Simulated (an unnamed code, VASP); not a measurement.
**AlN: VASP beside the unnamed code**

Contents of POSCAR:

```
AlN
1.0
    1.5533326688     -2.6904511034      0.0000000000
    0.0000000000      0.0000000000     -4.9784048385
    9.3199960126      5.3809022067      0.0000000000
Al N
8 8
Direct
    0.5000000000      0.9983070977      0.0833333333
    0.0000000000      0.9983070977      0.3333333333
    0.5000000000      0.9983070977      0.5833333333
    0.0000000000      0.9983070977      0.8333333333
    0.0000000000      0.4983070977      0.1666666667
    0.5000000000      0.4983070977      0.4166666667
    0.0000000000      0.4983070977      0.6666666667
    0.5000000000      0.4983070977      0.9166666667
    0.5000000000      0.6166929023      0.0833333333
    0.0000000000      0.6166929023      0.3333333333
    0.5000000000      0.6166929023      0.5833333333
    0.0000000000      0.6166929023      0.8333333333
    0.0000000000      0.1166929023      0.1666666667
    0.5000000000      0.1166929023      0.4166666667
    0.0000000000      0.1166929023      0.6666666667
    0.5000000000      0.1166929023      0.9166666667
```

Contents of INCAR.step1:

```
SYSTEM = AlN
  PREC = Accurate
  ENCUT = 520
  ISMEAR = 0
  SIGMA = 0.05
  LREAL = Auto
  LASPH = .TRUE.
  NELM = 80
  NBANDS = 46
  GGA = PE
  ALGO = Normal
  EDIFF = 1E-4
  LWAVE = .TRUE.
  LCHARG = .FALSE.
```

The input INCAR.step2:

```
SYSTEM = AlN
  PREC = Accurate
  ENCUT = 520
  EDIFF = 1E-6
  ISMEAR = 0
  SIGMA = 0.05
  LREAL = Auto
  LASPH = .TRUE.
  NELM = 80
  ALGO = Normal
  ISIF = 2
  LWAVE = .FALSE.
  LCHARG = .FALSE.
  METAGGA = R2SCAN
  LMIXTAU = .TRUE.
  NBANDS = 46
  ISTART = 1
```

The input KPOINTS:

```
Automatic mesh
0
G
  7 5 2
  0 0 0
```

Input for the unnamed code:

```yaml
crystal:
  lattice:
    - [1.5533326688, -2.6904511034, 0.0]
    - [0.0, 0.0, -4.9784048385]
    - [9.3199960126, 5.3809022067, 0.0]
  atoms:
    - { symbol: Al, position: [0.5, 0.9983070977, 0.0833333333] }
    - { symbol: Al, position: [0.0, 0.9983070977, 0.3333333333] }
    - { symbol: Al, position: [0.5, 0.9983070977, 0.5833333333] }
    - { symbol: Al, position: [0.0, 0.9983070977, 0.8333333333] }
    - { symbol: Al, position: [0.0, 0.4983070977, 0.1666666667] }
    - { symbol: Al, position: [0.5, 0.4983070977, 0.4166666667] }
    - { symbol: Al, position: [0.0, 0.4983070977, 0.6666666667] }
    - { symbol: Al, position: [0.5, 0.4983070977, 0.9166666667] }
    - { symbol: "N", position: [0.5, 0.6166929023, 0.0833333333] }
    - { symbol: "N", position: [0.0, 0.6166929023, 0.3333333333] }
    - { symbol: "N", position: [0.5, 0.6166929023, 0.5833333333] }
    - { symbol: "N", position: [0.0, 0.6166929023, 0.8333333333] }
    - { symbol: "N", position: [0.0, 0.1166929023, 0.1666666667] }
    - { symbol: "N", position: [0.5, 0.1166929023, 0.4166666667] }
    - { symbol: "N", position: [0.0, 0.1166929023, 0.6666666667] }
    - { symbol: "N", position: [0.5, 0.1166929023, 0.9166666667] }
basis:
  ecutwfc: 500
kpoints:
  mp_grid: { grid: [7, 5, 2] }
hamiltonian:
  xc: r2scan
scf:
  occupations: { method: gaussian, width: 0.05 }
output:
  forces: true
  stress: true
  eigenvalues: true
```

Alike in both runs: task single point; functional r2SCAN; k mesh 7 × 5 × 2; occupations gaussian, width 0.05 eV; no spin polarisation.

|  | VASP | unnamed code |
| --- | --- | --- |
| version | VASP 6.6.1 | unnamed code |
| potentials or method | VASP PAW PBE potentials, release 64 (Al, N) | scalar-relativistic, plane waves, PAW |
| plane-wave cutoff (eV) | 520 | 500 |
| valence electrons in the cell | 64 | 64 |

|  | VASP | unnamed code | unnamed code less VASP |
| --- | --- | --- | --- |
| gap on the k mesh at the Fermi level (eV) | 4.92 | 4.88 | -0.040 |
| least direct gap on the mesh (eV) | 4.92 | 4.88 | -0.040 |
| pressure (GPa) | -0.4 | 0.0 | +0.39 |

VASP's potentials were made for PBE, not for r2SCAN.

Run times:

- unnamed code: 18 s of wall time on 2 threads of an Arm Neoverse V1, started by `dft run input.yaml --threads 2 --pin off --max-ram 5120MiB --backend cpu --events-out ev --progress --plain --runs-dir out`.

Each time is that of a single run on a host shared with other jobs, which can slow it. A run may also have computed things that aren't shown. The unnamed code was a development build. These times show the scale of the cost.
